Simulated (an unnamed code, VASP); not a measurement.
**One calculation of HfN, two programs**

```xyz
2
Lattice="0.0000 2.2099 2.2099 2.2099 0.0000 2.2099 2.2099 2.2099 0.0000" Properties=species:S:1:pos:R:3 pbc="T T T"
Hf    0.0000    0.0000    0.0000
N     2.2099    2.2099    2.2099
```

Change from the starting cell: volume scaled by 0.94.

Alike in both runs: task single point; functional LDA; k mesh 10 × 10 × 10; occupations fermi-dirac, width 0.05 eV; no spin polarisation.

|  | VASP | unnamed code |
| --- | --- | --- |
| version | VASP 6.6.1 | unnamed code |
| potentials or method | VASP PAW LDA potentials, release 64 (Hf_pv, N), cutoff 600 eV | all-electron LAPW, scalar-relativistic |

VASP gave:

* gap on the k mesh at the Fermi level (eV): none
* pressure (GPa): 9.3

Estimate the unnamed code's values.

gap on the k mesh at the Fermi level (eV): none; pressure (GPa): 10.7.

LDA's correlation is that of Perdew and Zunger in VASP and of Perdew and Wang (1992) in the unnamed code. A gap of «none» marks a metal or a gap that the smearing closes. The unnamed code ran all-electron here, and VASP with PAW potentials.

Spin-orbit coupling is off throughout.

How long it took:

- unnamed code: 12 s of wall time on 1 thread of an AMD EPYC 7R13 (Zen 3), started by `dft run input.yaml --threads 1 --pin off --max-ram 3072MiB --backend cpu --events-out ev --progress --plain --runs-dir out`.

Each run was timed once on a shared host, so it is rough. A time includes anything else that the run computed. The unnamed code was a development build.
